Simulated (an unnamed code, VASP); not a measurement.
# TlCl in VASP and in the unnamed code

```xyz
2
Lattice="3.6939 0.0000 0.0000 0.0000 3.6939 0.0000 0.0000 0.0000 3.6939" Properties=species:S:1:pos:R:3 pbc="T T T"
Tl    0.0000    0.0000    0.0000
Cl    1.8469    1.8469    1.8469
```

Alike in both runs: task single point; functional LDA; k mesh 6 × 6 × 6; no spin polarisation.

```csv
,VASP,unnamed code
version,VASP 6.6.1,unnamed code
potentials or method,"VASP PAW LDA potentials, release 64 (Tl_d, Cl)","PAW with the unnamed code's default frozen-core files, scalar-relativistic"
plane-wave cutoff (eV),500,420
occupations,"gaussian, width 0.01 eV",fixed
valence electrons in the cell,20,20
```

|  | VASP | unnamed code | unnamed code less VASP |
| --- | --- | --- | --- |
| gap on the k mesh at the Fermi level (eV) | 1.54 | 1.57 | +0.023 |
| pressure (GPa) | 0.0 | 0.0 | -0.01 |

LDA's correlation is that of Perdew and Zunger in VASP and of Perdew and Wang (1992) in the unnamed code.

Spin-orbit coupling is off throughout.

Run times:

- unnamed code: 31 s of wall time on 1 thread of an Arm Neoverse V2, started by `dft run input.yaml --threads 1 --pin off --max-ram 3072MiB --backend cpu --events-out ev --progress --plain --runs-dir out`.

Each time is that of a single run on a shared host, so it is rough. A run may also have computed things that aren't shown. The unnamed code was a development build. These times show the scale of the cost.
